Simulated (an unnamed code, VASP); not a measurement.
PbI2: VASP beside the unnamed code

Contents of INCAR:

```
PREC = Accurate ; ENCUT = 500
EDIFF = 1E-6 ; ISMEAR = -1
SIGMA = 0.05 ; LREAL = False
LASPH = True ; NELM = 120
ALGO = Normal ; ISIF = 2
LWAVE = False ; LCHARG = True
GGA = PE ; LELF = True
LVHAR = True ; NBANDS = 21
GGA_COMPAT = False
```

File KPOINTS:

```
Automatic mesh
0
Gamma
  7 7 4
```

Contents of POSCAR:

```
PbI2
1.0
    4.5550000000      0.0000000000      0.0000000000
   -2.2775000000      3.9447457142      0.0000000000
    0.0000000000      0.0000000000      6.9770000000
Pb I
1 2
Direct
    0.0000000000      0.0000000000      0.0000000000
    0.6666666667      0.3333333333      0.7350000000
    0.3333333333      0.6666666667      0.2650000000
```

Contents of input.yaml:

```yaml
crystal:
  lattice:
    - [4.555, 0.0, 0.0]
    - [-2.2775, 3.9447457142, 0.0]
    - [0.0, 0.0, 6.977]
  atoms:
    - { symbol: Pb, position: [0.0, 0.0, 0.0] }
    - { symbol: I, position: [0.6666666667, 0.3333333333, 0.735] }
    - { symbol: I, position: [0.3333333333, 0.6666666667, 0.265] }
kpoints:
  mp_grid: { grid: [7, 7, 4] }
scf:
  occupations: { method: fermi_dirac, width: 0.05 }
hamiltonian:
  xc: pbe
  pseudopotentials: { kind: all_electron, lapw: { basis_error: 0.001 } }
output:
  forces: true
  stress: true
  eigenvalues: true
```

Alike in both runs: task single point; functional PBE; k mesh 7 × 7 × 4; occupations fermi-dirac, width 0.05 eV; no spin polarisation.

```csv
,VASP,unnamed code
version,VASP 6.6.1,unnamed code
potentials or method,"VASP PAW PBE potentials, release 64 (Pb_d, I), cutoff 500 eV","all-electron LAPW, scalar-relativistic"
```

|  | VASP | unnamed code | unnamed code less VASP |
| --- | --- | --- | --- |
| gap on the k mesh at the Fermi level (eV) | 2.22 | 2.22 | -0.001 |
| least direct gap on the mesh (eV) | 2.22 | 2.22 | -0.001 |
| pressure (GPa) | 1.8 | 1.8 | +0.02 |
| traceless stress, the component that is largest in VASP (GPa) | 0.05 | 0.05 | -0.001 |
| rms of the force components (eV/Å) | 0.081 | 0.082 | +0.0007 |

Atom by atom the forces differ by 0.001 eV/Å (rms over components). The unnamed code ran all-electron here, and VASP with PAW potentials.

Spin-orbit coupling is off throughout.

How long it took:

|  | VASP | unnamed code |
| --- | --- | --- |
| wall time | not given | 13 s |
| run on | 1 core | 2 threads |
| processor | Intel Xeon Platinum 8488C (Sapphire Rapids) | Arm Neoverse V1 |
| launch command | `mpirun -np 1 vasp_std > vasp.out` | `dft run input.yaml --threads 2 --pin off --max-ram 6144MiB --backend cpu --events-out ev --progress --plain --runs-dir out` |

Each run was timed once on a shared host, so it is rough. A run may also have computed things that aren't shown. The unnamed code was a development build.
